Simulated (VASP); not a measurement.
WS2: single point with PBE+D3(BJ)

WS2, a slab with vacuum:

```
W S
1.0
     3.15959    0.00000    0.00000
    -1.57980    2.73629    0.00000
     0.00000    0.00000   18.65188
W S
1 2
Cartesian
  0.0000 0.0000 5.5759
  0.0000 1.8242 7.1519
  0.0000 1.8242 4.0000
```

* Program: VASP 6.6.1
* Task: single point
* Functional: PBE
* Dispersion: D3(BJ)
* Potentials or basis: VASP PAW PBE potentials, release 64 (W_sv, S)
* Cutoff: 400 eV
* k mesh: 9 × 9 × 1
* Occupations: gaussian, width 0.05 eV
* Spin: no spin polarisation
* Dipole correction: yes
* Further INCAR settings: ALGO = Normal; EDIFF = 1e-06; NBANDS = 20; NELMDL = -8

The largest force is 0.006 eV/Å and the band gap on the k mesh is 1.92 eV. The dispersion energy per atom is -0.310 eV.

Forces in eV/Å, atoms in the order of the input:
```
W    0.000  0.000  0.000
S    0.000  0.000  0.006
S    0.000  0.000 -0.006
```

Levels at points of the mesh, in eV from the valence-band top:
```
           k point  band 11  band 12  band 13  band 14  band 15  band 16
(0.00, 0.00, 0.00)    -1.57    -1.57    -0.14     2.94     2.94     3.07
```

Wall time 55 s on 1 thread of Intel(R) Xeon(R) Platinum 8259CL CPU @ 2.50GHz (Skylake/Cascade Lake), on a shared host, peak memory 0.24 GiB.

Caveat: spin-orbit coupling is left out, which moves the levels of the heavy elements.
